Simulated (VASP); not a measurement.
A run of VASP 6.6.1 is set up as follows.

Contents of INCAR:

```
  PREC = Accurate
  ENCUT = 400
  EDIFF = 1E-6
  ISMEAR = 0
  SIGMA = 0.02
  LREAL = F
  LASPH = T
  NELM = 120
  ALGO = Normal
  ISIF = 2
  LWAVE = F
  LCHARG = F
  LDIPOL = T
  IDIPOL = 3
  DIPOL = 0.5 0.5 0.500
  GGA = PE
  IVDW = 12
  NBANDS = 19
  GGA_COMPAT = F
  NELMDL = -8
```

The input KPOINTS:

```
regular mesh
0
Gamma
  9 9 1
```

The input POSCAR:

```
ZrSe2
1.0
    3.7375078302      0.0000000000      0.0000000000
   -1.8687539151      3.2367767278      0.0000000000
    0.0000000000      0.0000000000     32.0000000000
Zr Se
1 2
Direct
    0.0000000000      0.0000000000      0.5000000000
    0.3333333333      0.6666666667      0.5522951603
    0.3333333333      0.6666666667      0.4477048397
```

Potentials or basis: VASP PAW PBE potentials, release 64 (Zr_sv, Se).

The run is started by

```console
$ cat potpaw_PBE.64/Zr_sv/POTCAR potpaw_PBE.64/Se/POTCAR > POTCAR
$ mpirun -np 1 vasp_std > vasp.out
```

(1) Estimate the band gap on the k mesh.

(2) What does it give for the dispersion energy per atom?

(3) Estimate the largest force.

## Answers

(1) 0.81 eV, indirect (least direct gap 1.09 eV).

(2) -0.269 eV.

(3) 0.019 eV/Å.

Run time: the PBE+D3(BJ) single point behind this (3 atoms in its input) took 38 s of wall time on one MPI rank of Intel Xeon 6975P-C (Granite Rapids). The host was shared with other jobs, which can slow a run.
